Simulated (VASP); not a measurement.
A run of VASP 6.6.1:

The input INCAR:

```
  PREC = Accurate
  ENCUT = 520
  EDIFF = 1E-6
  ISMEAR = 1
  SIGMA = 0.1
  LREAL = Auto
  LASPH = True
  NELM = 60
  ALGO = Normal
  ISIF = 2
  LWAVE = False
  LCHARG = True
  GGA = PE
  LELF = True
  LVHAR = True
  NBANDS = 190
  LUSENCCL = False
```

File KPOINTS:

```
regular mesh
0
Gamma
  2 2 2
```

The input POSCAR:

```
Ti16Si32H
1.0
    4.8081252100      8.2721766700      0.0000000000
    4.8081252100     -8.2721766700      0.0000000000
   -4.8081252100      0.0000000000     -8.5559772500
Ti Si H
16 32 1
Direct
    0.2495550600      0.2507864900     -0.0007048300
    0.3757412900      0.1240402900      0.2503993000
    0.2503067000      0.2512258800      0.5000185200
    0.3764466100      0.1260794000      0.7510763900
    0.2486131800      0.7490855600     -0.0019632400
    0.3768432800      0.6268617900      0.2514730000
    0.2464160400      0.7469574700      0.4967728700
    0.3768841700      0.6279505400      0.7516587800
    0.7478304600      0.2487834200     -0.0034942900
    0.8750327000      0.1258834100      0.2502550900
    0.7483759000      0.2475837200      0.4981087000
    0.8787788900      0.1292429500      0.7530814300
    0.7487203800      0.7503615200     -0.0014049100
    0.8764668300      0.6253041400      0.2492156600
    0.7505769700      0.7496076300      0.4991981900
    0.8773007400      0.6265134300      0.7505284300
    0.4119761500      0.0867552800     -0.0003897500
    0.0888351000      0.4165862600      0.0001503100
    0.0347918500      0.4568022100      0.2476348600
    0.2121773300      0.2888056900      0.2500714800
    0.4144410600      0.0912929700      0.5020057000
    0.0871994800      0.4146789800      0.5003405900
    0.0378089700      0.4610720400      0.7494592500
    0.2145452900      0.2915131900      0.7513763100
    0.4133899000      0.5866149600     -0.0002301800
    0.0865092900      0.9139989400     -0.0009708400
    0.0376807300      0.9635671400      0.2510283500
    0.1950944500      0.7926181700      0.2423540400
    0.4130548900      0.5831766600      0.5003399600
    0.0854932100      0.9140463800      0.4998577100
    0.0383767400      0.9628808100      0.7507093600
    0.2152945300      0.7922264200      0.7522130400
    0.9120624600      0.0857276600     -0.0005452500
    0.5854524200      0.4139038400     -0.0007915800
    0.5389984900      0.4613100400      0.2504149300
    0.7110231100      0.2893377600      0.2495019900
    0.9192982300      0.0884583900      0.5008220200
    0.5869430600      0.4140859500      0.4995696800
    0.5375530700      0.4626640500      0.7507251100
    0.7133387100      0.2891730900      0.7489570700
    0.9058834600      0.5811605300     -0.0053366300
    0.5881344100      0.9145717400     -0.0016127600
    0.5393857700      0.9627428200      0.2472439300
    0.7129986200      0.7891184800      0.2503024400
    0.9118087300      0.5848586600      0.4976707600
    0.6040042200      0.9204931100      0.5005246700
    0.5384566200      0.9605965800      0.7471955300
    0.7135995600      0.7900806600      0.7505053600
    0.3594929200      0.7925412800      0.3748462500
```

Potentials or basis: VASP PAW PBE potentials, release 64 (Ti_sv, Si, H).

Run with:

```bash
$ cat potpaw_PBE.64/Ti_sv/POTCAR potpaw_PBE.64/Si/POTCAR potpaw_PBE.64/H/POTCAR > POTCAR
$ mpirun -np 1 vasp_std > vasp.out
```

Hardware: 1 × NVIDIA H100 80GB with 1 thread of AMD EPYC 7R13 Processor (Zen 3) (shared host).

Question: Estimate the wall time of this run.

Answer: Run time: 7 min on 1 × NVIDIA H100 80GB with 1 thread of AMD EPYC 7R13 Processor (Zen 3), with other jobs on the host, peak memory 2 GiB. Counts: scf iterations 19, k points 8.
